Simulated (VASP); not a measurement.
Al3Ni4: single point with PBEsol+U

Al3Ni4, a slab with vacuum:

```xyz
7
Lattice="2.8622 0.0000 0.0000 0.0000 2.8622 0.0000 0.0000 0.0000 25.5865" Properties=species:S:1:pos:R:3 pbc="T T T"
Ni    1.4311    1.4311    8.5000
Ni    1.4311    1.4311   11.3622
Ni    1.4311    1.4311   14.1799
Ni    1.4311    1.4311   16.9696
Al    0.0000    0.0000    9.9311
Al    0.0000    0.0000   12.7845
Al    0.0000    0.0000   15.6908
```

```json
{
  "Program": "VASP 6.6.1",
  "Task": "single point",
  "Functional": "PBEsol",
  "Potentials or basis": "VASP PAW PBE potentials, release 64 (Ni, Al)",
  "Cutoff": "520 eV",
  "k mesh": "10 × 10 × 1",
  "Occupations": "gaussian, width 0.1 eV",
  "Spin": "no spin polarisation",
  "Hubbard terms": "Ni d U = 4.0 eV"
}
```

* Largest force: 1.042 eV/Å
* Band gap on the k mesh: zero (an odd number of electrons rules out a gap without spin polarisation)

Forces in eV/Å, atoms in the order of the input:
```
Ni   0.000  0.000  1.042
Ni   0.000  0.000  0.196
Ni   0.000  0.000  0.035
Ni   0.000  0.000 -0.345
Al   0.000  0.000 -0.978
Al   0.000  0.000  0.010
Al   0.000  0.000  0.039
```

Levels at points of the mesh, in eV from the Fermi level:
```tsv
k point	band 23	band 24	band 25	band 26	band 27	band 28
(0.00, 0.00, 0.00)	-0.88	-0.79	-0.64	0.68	2.55	4.13
(0.50, 0.00, 0.00)	-0.94	-0.85	-0.67	-0.40	-0.28	2.12
(0.50, 0.50, 0.00)	0.38	0.38	1.89	2.23	2.23	2.29
```

Eigenvalues of the final occupation matrices:
```tsv
site	spin	trace	eigenvalues
site 1 d	1	4.34	0.84 0.84 0.88 0.89 0.89
site 1 d	2	4.34	0.84 0.84 0.88 0.89 0.89
site 2 d	1	4.37	0.86 0.88 0.88 0.88 0.88
site 2 d	2	4.37	0.86 0.88 0.88 0.88 0.88
site 3 d	1	4.37	0.86 0.87 0.88 0.88 0.88
site 3 d	2	4.37	0.86 0.87 0.88 0.88 0.88
site 4 d	1	4.36	0.84 0.85 0.88 0.89 0.89
site 4 d	2	4.36	0.84 0.85 0.88 0.89 0.89
```

It took 4.3 min on 1 thread of Oxide Virtual Turin-like Processor (shared host), peak memory 0.35 GiB.

Caveat: the PAW data sets were made with another functional, which shifts forces and pressure a little; U without spin polarisation on a metal has little footing; the U is typed as a test and isn't derived for this compound. Spin polarisation is off, so any magnetic state and its effect on volume and gap are missing.
